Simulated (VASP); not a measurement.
Set up this calculation in VASP 6.6.1, as the native input.

```
Task                   : single point
Functional             : r2SCAN
Potentials or basis    : VASP PAW PBE potentials, release 64 (Be, C)
Cutoff                 : 520 eV
k mesh                 : 12 × 12 × 12
Occupations            : gaussian, width 0.02 eV
Spin                   : no spin polarisation
Dipole correction      : no
Further INCAR settings : ALGO = Normal; EDIFF = 1e-06; NBANDS = 15
```

Crystal: Be3C2.

```
Be C
1.0
     1.53203    0.88452    4.24707
    -1.53203    0.88452    4.24707
     0.00000   -1.76903    4.24707
Be C
3 2
Cartesian
  0.0000 0.0000 0.0000
  0.0000 0.0000 2.9943
  0.0000 0.0000 9.7469
  0.0000 0.0000 5.4555
  0.0000 0.0000 7.2857
```

One way to write it, as run:

POSCAR

```
Be3C2
1.0
    1.5320270402      0.8845162240      4.2470726859
   -1.5320270402      0.8845162240      4.2470726859
    0.0000000000     -1.7690324481      4.2470726859
Be C
3 2
Direct
    0.0000000000      0.0000000000      0.0000000000
    0.2350108455      0.2350108455      0.2350108455
    0.7649891545      0.7649891545      0.7649891545
    0.4281781630      0.4281781630      0.4281781630
    0.5718218370      0.5718218370      0.5718218370
```

INCAR.step1

```
PREC     = Accurate       # precision mode
ENCUT    = 520            # plane-wave cutoff, eV
ISMEAR   = 0              # smearing method
SIGMA    = 0.02           # smearing width, eV
LREAL    = F              # projectors in reciprocal space
LASPH    = T              # aspherical terms in the spheres
NELM     = 80             # most SCF steps
NBANDS   = 15             # bands
GGA      = PE             # functional
ALGO     = Normal         # electronic algorithm
EDIFF    = 1E-4           # SCF threshold, eV
LWAVE    = T              # write WAVECAR
LCHARG   = F              # write CHGCAR
```

INCAR.step2

```
PREC     = Accurate       # precision mode
ENCUT    = 520            # plane-wave cutoff, eV
EDIFF    = 1E-6           # SCF threshold, eV
ISMEAR   = 0              # smearing method
SIGMA    = 0.02           # smearing width, eV
LREAL    = F              # projectors in reciprocal space
LASPH    = T              # aspherical terms in the spheres
NELM     = 80             # most SCF steps
ALGO     = Normal         # electronic algorithm
ISIF     = 2              # what is computed and relaxed
LWAVE    = F              # write WAVECAR
LCHARG   = F              # write CHGCAR
METAGGA  = R2SCAN         # meta-GGA
LMIXTAU  = T            
NBANDS   = 15             # bands
ISTART   = 1
```

KPOINTS

```
regular mesh
0
Gamma
  12 12 12
```

Potentials or basis: VASP PAW PBE potentials, release 64 (Be, C).

Command:

```sh
$ cat potpaw_PBE.64/Be/POTCAR potpaw_PBE.64/C/POTCAR > POTCAR
$ cp INCAR.step1 INCAR
$ mpirun -np 1 vasp_std > vasp.out
$ cp INCAR.step2 INCAR
$ mpirun -np 1 vasp_std > vasp.out
```

It gave:

```json
{
 "Pressure": "0.4 GPa",
 "Largest force": "0.016 eV/Å",
 "Band gap on the k mesh": "0.53 eV (least direct gap 0.58 eV)"
}
```

Caveat: the PAW data sets were made with another functional, which shifts forces and pressure a little.

Run time: 8.5 min on 1 thread of Intel(R) Xeon(R) Platinum 8259CL CPU @ 2.50GHz (Skylake/Cascade Lake) (shared host), peak memory 0.26 GiB.
